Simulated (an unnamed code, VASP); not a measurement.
**One calculation of Hf3F, two programs**

The input INCAR:

```
ALGO     = Normal         # electronic algorithm
DIPOL    = 0.5 0.5 0.315
EDIFF    = 1E-7           # SCF threshold, eV
ENCUT    = 520            # plane-wave cutoff, eV
GGA      = CA             # functional
IDIPOL   = 3            
ISIF     = 2              # what is computed and relaxed
ISMEAR   = 0              # smearing method
LASPH    = T              # aspherical terms in the spheres
LCHARG   = F              # write CHGCAR
LDIPOL   = T            
LREAL    = F              # projectors in reciprocal space
LWAVE    = F              # write WAVECAR
NBANDS   = 26             # bands
NELM     = 80             # most SCF steps
PREC     = Accurate       # precision mode
SIGMA    = 0.1            # smearing width, eV
```

KPOINTS

```
k-points
0
Gamma
  9 9 1
```

POSCAR

```
Hf3F
1.0
    3.0829071749      0.0000000000      0.0000000000
    0.0000000000      3.0829071749      0.0000000000
    0.0000000000      0.0000000000     21.0927836031
Hf F
3 1
Direct
    0.5000000000      0.5000000000      0.1896383178
    0.0000000000      0.0000000000      0.2867330108
    0.5000000000      0.5000000000      0.3836754672
    1.0000000000      1.0000000000      0.4002688200
```

Input for the unnamed code:

```yaml
crystal:
  lattice:
    - [3.0829071749, 0.0, 0.0]
    - [0.0, 3.0829071749, 0.0]
    - [0.0, 0.0, 21.0927836031]
  atoms:
    - { symbol: Hf, position: [0.5, 0.5, 0.1896383178] }
    - { symbol: Hf, position: [0.0, 0.0, 0.2867330108] }
    - { symbol: Hf, position: [0.5, 0.5, 0.3836754672] }
    - { symbol: F, position: [1.0, 1.0, 0.40026882] }
basis:
  ecutwfc: 420
kpoints:
  mp_grid: { grid: [9, 9, 1] }
hamiltonian:
  xc: lda
scf:
  occupations: { method: gaussian, width: 0.1 }
output:
  forces: true
  eigenvalues: true
efield:
  axis: 3
  dipole_correction: true
  ramp_width: 0.04
```

Alike in both runs: task single point; functional LDA; k mesh 9 × 9 × 1; occupations gaussian, width 0.1 eV; no spin polarisation.

|  | VASP | unnamed code |
| --- | --- | --- |
| version | VASP 6.6.1 | unnamed code |
| potentials or method | VASP PAW LDA potentials, release 64 (Hf_pv, F) | scalar-relativistic, plane waves, PAW |
| plane-wave cutoff (eV) | 520 | 420 |
| valence electrons in the cell | 37 | 85 |

```tsv
	VASP	unnamed code	unnamed code less VASP
gap on the k mesh at the Fermi level (eV)	none	none	-
rms of the force components (eV/Å)	0.672	0.703	+0.0306
```

LDA's correlation is that of Perdew and Zunger in VASP and of Perdew and Wang (1992) in the unnamed code. Atom by atom the forces differ by 0.036 eV/Å (rms over components). A gap of «none» marks a metal or a gap that the smearing closes. VASP's potentials hold 37 valence electrons a cell and the unnamed code's 85, so a difference there can come from the potentials and not from the codes.

Spin-orbit coupling is off throughout.

Time and hardware:

- unnamed code: 21 s of wall time on 1 thread of an AMD EPYC 7R43 (Zen 3), started by `dft run input.yaml --threads 1 --pin off --max-ram 3072MiB --backend cpu --events-out ev --progress --plain --runs-dir out`.

Each run was timed once on a host shared with other jobs, which can slow it. A time includes anything else that the run computed. The unnamed code was a development build.
